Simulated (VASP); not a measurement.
# Ti8O16F (a cell with a defect) in VASP: further runs

Ti8O16F (a cell with a defect) is run at these levels: PBE; tasks: single point.

Everything below comes from runs of VASP 6.6.1. Logs are shortened: lines on timing, memory, paths and dates and some standing lists are left out, and cuts for length are marked.

## 1. The cell of the first run

The cell holds a defect, 25 atoms: a = 6.567 Å, b = 6.567 Å, c = 5.927 Å, α = 90.00°, β = 90.00°, γ = 90.00°.

## 2. Single point, PBE

INCAR

```
SYSTEM = Ti8O16F
PREC     = Accurate       ! precision mode
ENCUT    = 520            ! plane-wave cutoff, eV
EDIFF    = 1E-6           ! SCF threshold, eV
ISMEAR   = -1             ! smearing method
SIGMA    = 0.01           ! smearing width, eV
LREAL    = .FALSE.        ! projectors in reciprocal space
LASPH    = .TRUE.         ! aspherical terms in the spheres
NELM     = 120            ! most SCF steps
ALGO     = Normal         ! electronic algorithm
ISIF     = 2              ! what is computed and relaxed
LWAVE    = .FALSE.        ! write WAVECAR
LCHARG   = .TRUE.         ! write CHGCAR
GGA      = PE             ! functional
LELF     = .TRUE.         ! ELF
LVHAR    = .TRUE.       
NBANDS   = 118            ! bands
NELECT   = 200.0        
GGA_COMPAT= .FALSE.
```

KPOINTS

```
Automatic mesh
0
Gamma
  1 1 1
  0.25 0.25 0.25
```

POSCAR

```
Ti8O16F
1.0
    4.6435389800      4.6435389800      0.0000000000
   -4.6435389800      4.6435389800      0.0000000000
    0.0000000000      0.0000000000      5.9273749100
Ti O F
8 16 1
Direct
   -0.0074192256      0.5010544314      0.0103772292
    0.4805680081      0.0080489068     -0.0085860544
   -0.0279502650      0.0068246311      0.2413630985
    0.4960435049      0.5135006372      0.2515613015
    0.0369584127      0.5144577632      0.5036318020
    0.4745131114     -0.0312602062      0.4893131032
   -0.0291611718      0.0055714536      0.7396483614
    0.5337315230      0.4882929911      0.7461195549
    0.1882861771      0.4387806899      0.2261295055
    0.6844873023      0.0046723698      0.2527877835
   -0.0199804721      0.1859649113     -0.0031203491
    0.4974794488      0.7080918345      0.0091568723
   -0.0044930724      0.8020716871      0.0022585789
    0.5095656630      0.3179262256      0.0080569653
    0.3009524334      0.0378874357      0.2372265598
    0.8052372905      0.5022107904      0.2447665679
    0.2040686818      0.5015711963      0.7487105906
    0.6803933887      0.0210563621      0.7499274520
   -0.0027787320      0.1917182082      0.4987411668
    0.5782773423      0.7024074633      0.5370860448
   -0.0393334738      0.8049412428      0.5098676162
    0.4964822213      0.3182797528      0.5008204068
    0.2951207463     -0.0000660651      0.7448210847
    0.8222414871      0.4764536884      0.7451333173
    0.2791026576      0.7215646008      0.3891000845
```

Potentials or basis: VASP PAW PBE potentials, release 64 (Ti_sv, O, F).

Command:

```sh
$ cat potpaw_PBE.64/Ti_sv/POTCAR potpaw_PBE.64/O/POTCAR potpaw_PBE.64/F/POTCAR > POTCAR
$ mpirun -np 1 vasp_std > vasp.out
```

OUTCAR:

```text
SYSTEM = Ti8O16F
   PREC = Accurate
   ENCUT = 520
   EDIFF = 1E-6
   ISMEAR = -1
   LREAL = .FALSE.
   LASPH = .TRUE.
   NELM = 120
   ISIF = 2
   GGA = PE
   NELECT = 200.0

 ion  position               nearest neighbor table
   1  0.993  0.501  0.010-  16 1.86   9 1.86  24 1.94  13 1.98  11 2.07  17 2.08
   2  0.481  0.008  0.991-  15 1.88  23 1.90  18 1.94  12 1.98  14 2.05  10 2.05
   3  0.972  0.007  0.241-  11 1.87  10 1.89  19 1.96  13 1.96  21 2.07  15 2.17
   4  0.496  0.514  0.252-  12 1.92  14 1.93  22 1.96  16 2.03   9 2.09  25 2.14  20 2.17
   5  0.037  0.514  0.504-  17 1.82  21 1.97   9 1.98  24 2.02  19 2.14  16 2.16  25 2.20
   6  0.475  0.969  0.489-  20 1.90  23 1.93  15 1.93  10 1.98  18 2.08  25 2.15  22 2.30
   7  0.971  0.006  0.740-  19 1.89  21 1.90  18 1.91  11 1.93  13 2.06  23 2.13
   8  0.534  0.488  0.746-  22 1.85  24 1.90  20 1.90  14 1.92  12 2.14  17 2.17
   9  0.188  0.439  0.226-   1 1.86   5 1.98   4 2.09
  10  0.684  0.005  0.253-   3 1.89   6 1.98   2 2.05
  11  0.980  0.186  0.997-   3 1.87   7 1.93   1 2.07
  12  0.497  0.708  0.009-   4 1.92   2 1.98   8 2.14
  13  0.996  0.802  0.002-   3 1.96   1 1.98   7 2.06
  14  0.510  0.318  0.008-   8 1.92   4 1.93   2 2.05
[... 9 lines left out ...]
  24  0.822  0.476  0.745-   8 1.90   1 1.94   5 2.02
  25  0.279  0.722  0.389-   4 2.14   6 2.15   5 2.20

  LATTYP: Found a simple tetragonal cell.
 ALAT       =     6.5669558029
 C/A-ratio  =     0.9026061828

  Lattice vectors:

 A1 = (   4.6435389800,   4.6435389800,   0.0000000000)
 A2 = (  -4.6435389800,   4.6435389800,   0.0000000000)
 A3 = (   0.0000000000,   0.0000000000,   5.9273749100)

Analysis of symmetry for initial positions (statically):
=====================================================================
 Subroutine PRICEL returns:
 Original cell was already a primitive cell.

 Routine SETGRP: Setting up the symmetry group for a
 simple tetragonal supercell.

 Subroutine GETGRP returns: Found  1 space group operations
 (whereof  1 operations were pure point group operations)
 out of a pool of 16 trial point group operations.

The static configuration has the point symmetry C_1 .

Analysis of symmetry for dynamics (positions and initial velocities):
=====================================================================
 Subroutine PRICEL returns:
 Original cell was already a primitive cell.

 Routine SETGRP: Setting up the symmetry group for a
 simple tetragonal supercell.

 Subroutine GETGRP returns: Found  1 space group operations
 (whereof  1 operations were pure point group operations)
 out of a pool of 16 trial point group operations.

The dynamic configuration has the point symmetry C_1 .

[... 131 lines left out ...]
   POTIM  = 0.5000    time-step for ionic-motion
   TEBEG  =    0.0;   TEEND  =   0.0 temperature during run
   PSTRESS=    0.0 pullay stress
   NELECT =     200.0000    total number of electrons
   NUPDOWN=      -1.0000    fix difference up-down
   EMIN   =  10.00;   EMAX   =-10.00  energy-range for DOS
   EFERMI =   0.00;   METHOD = LEGACY
   ISMEAR =    -1;   SIGMA  =   0.01  broadening in eV -4-tet -1-fermi 0-gaus
   EFERMI_NEDOS =   21; number of points for ismear=-14 and -15
   IALGO  =     38    algorithm
   IMIX   =      4    mixing-type and parameters
     AMIX     =   0.40;   BMIX     =  1.00
     AMIX_MAG =   1.60;   BMIX_MAG =  1.00
  volume/ion in A,a.u.               =      10.22        69.00
  Fermi-wavevector in a.u.,A,eV,Ry     =   1.508532  2.850713 30.962369  2.275670
  Thomas-Fermi vector in A             =   2.618974
   LORBIT       =      0    0 simple, 1 ext, 2 COOP (PROOUT), +10 PAW based schemes
   GGA     = PE    functional components
   LHFCALC =     F    Hartree Fock is set to
   AEXX    =    0.0000 exact exchange contribution
   IVDW    =     0    specifies the selected vdW correction
   LEPSILON=     F    determine dielectric tensor
   LRPA    =     F    only Hartree local field effects (RPA)
 non-spin polarized calculation
  energy-cutoff  :      520.00
  volume of cell :      255.62
 maximum number of plane-waves:      6869
 NGX is ok and might be reduce to    50

 number of electron     199.9999995 magnetization

 Free energy of the ion-electron system (eV)
  ---------------------------------------------------
  ext. energy  EPLUGINS =         0.00000000
  ---------------------------------------------------
  free energy    TOTEN  =      -209.98843109 eV

  energy without entropy =     -209.98843109  energy(sigma->0) =     -209.98843109

 E-fermi :   5.0918     XC(G=0): -11.5261

 val. band max:        4.6963859268   @ k =   0.2500  -0.2500   0.2500
 cond. band min:       7.0195453257   @ k =  -0.2500   0.2500   0.2500
 fundamental gap:      2.3231593989
 Fermi energy:         5.0917545007

 k-point     1 :       0.2500    0.2500    0.2500
  band No.  band energies     occupation
      1     -52.1380      2.00000
      2     -52.1088      2.00000
      3     -52.0466      2.00000
      4     -52.0016      2.00000
      5     -51.9442      2.00000
      6     -51.8408      2.00000
[... 449 lines left out ...]
    111       7.9265      0.00000
    112       7.9936      0.00000
 [bands above 112 left out]

------------------------ aborting loop because EDIFF is reached ----------------------------------------

  FORCE on cell =-STRESS in cart. coord.  units (eV):
  Direction    XX          YY          ZZ          XY          YZ          ZX
  --------------------------------------------------------------------------------------
  -------------------------------------------------------------------------------------
  Total       20.4888241     18.7025619     18.0934621      1.6838471      1.8056387      2.6462748
  in kB      128.4212913    117.2252313    113.4074732     10.5541354     11.3175094     16.5865070
  external PRESSURE =     119.6846653 kB  Pullay stress =       0.0000000 kB

 VOLUME and BASIS-vectors are now :
 -----------------------------------------------------------------------------
  energy-cutoff  :      520.00
  volume of cell :      255.62
      direct lattice vectors                 reciprocal lattice vectors
     4.643538980  4.643538980  0.000000000     0.107676495  0.107676495  0.000000000
    -4.643538980  4.643538980  0.000000000    -0.107676495  0.107676495  0.000000000
     0.000000000  0.000000000  5.927374910     0.000000000  0.000000000  0.168708748

 POSITION                                       TOTAL-FORCE (eV/Angst)
 -----------------------------------------------------------------------------------
      2.28242      6.93575      0.06151        -0.035230     -0.063025     -0.224584
      2.19416      2.26891      5.87648         0.032630      0.091460      0.178443
      4.48206      4.54544      1.43065         0.163217      0.144019      0.055017
     -0.08106      4.68786      1.49110        -0.096265      0.035392      0.069010
     -2.21729      2.56052      2.98521        -0.011943     -0.067789     -0.139588
     -2.29496      6.70180      2.90034        -0.039480      0.064954      0.220592
[... 17 lines left out ...]
      1.60568      6.03054      4.41668         0.055045      0.128031      0.060959
     -2.05459      4.64664      2.30634         0.059485     -0.041330     -0.035479
 -----------------------------------------------------------------------------------
    total drift:                                0.000494      0.000022     -0.000282

  FREE ENERGIE OF THE ION-ELECTRON SYSTEM (eV)
  ---------------------------------------------------
  free  energy   TOTEN  =      -209.9884310909 eV

  energy  without entropy=     -209.9884310909  energy(sigma->0) =     -209.98843109
```

stdout:

```text
POSCAR found type information on POSCAR TiO F
 POSCAR found :  3 types and      25 ions
 scaLAPACK will be used
 -----------------------------------------------------------------------------
|                                                                             |
|                                                                             |
|     You have a (more or less) 'large supercell' and for larger cells it     |
|     might be more efficient to use real-space projection operators.         |
|     Therefore, try LREAL= Auto in the INCAR file.                           |
|     Mind: For very accurate calculation, you might also keep the            |
|     reciprocal projection scheme (i.e. LREAL=.FALSE.).                      |
|                                                                             |
 -----------------------------------------------------------------------------

 LDA part: xc-table for (Slater+PW92), standard interpolation
 POSCAR, INCAR and KPOINTS ok, starting setup
 FFT: planning ... GRIDC
 FFT: planning ... GRID_SOFT
 FFT: planning ... GRID
 WAVECAR not read
 entering main loop
 the old and the new charge density differ
 old charge density:   199.00000 new  200.00000
    0.635E+01
```

Run time: 4.8 min. Hardware: 1 thread of Intel Xeon 8481C, shared host; peak memory 0.38 GiB.

Results:

```yaml
Free_energy: -209.9884 eV
Largest_force: 0.284 eV/Å
```

Forces in eV/Å, atoms in the order of the input:
```
Ti  -0.035 -0.063 -0.225
Ti   0.033  0.091  0.178
Ti   0.163  0.144  0.055
Ti  -0.096  0.035  0.069
Ti  -0.012 -0.068 -0.140
Ti  -0.039  0.065  0.221
Ti  -0.011 -0.040 -0.002
Ti  -0.259 -0.112  0.032
O   -0.032  0.070  0.066
O   -0.090 -0.055 -0.126
O   -0.033  0.050  0.026
O    0.105 -0.009 -0.126
O    0.074 -0.066  0.104
O    0.141  0.000  0.001
O   -0.138 -0.035 -0.095
O   -0.012 -0.031  0.079
O    0.063  0.080  0.091
O   -0.016  0.012 -0.109
O   -0.044 -0.028  0.020
O    0.103  0.040 -0.096
O    0.010 -0.033  0.087
O    0.077 -0.085 -0.071
O   -0.067 -0.049 -0.066
O    0.055  0.128  0.061
F    0.059 -0.041 -0.035
```

Caveat: the cell carries a net charge on a neutralising background, which shifts energy and pressure; the cell is charged against a uniform background, so pressure and absolute levels hang on convention.

(Continued in part 2 of 2.)
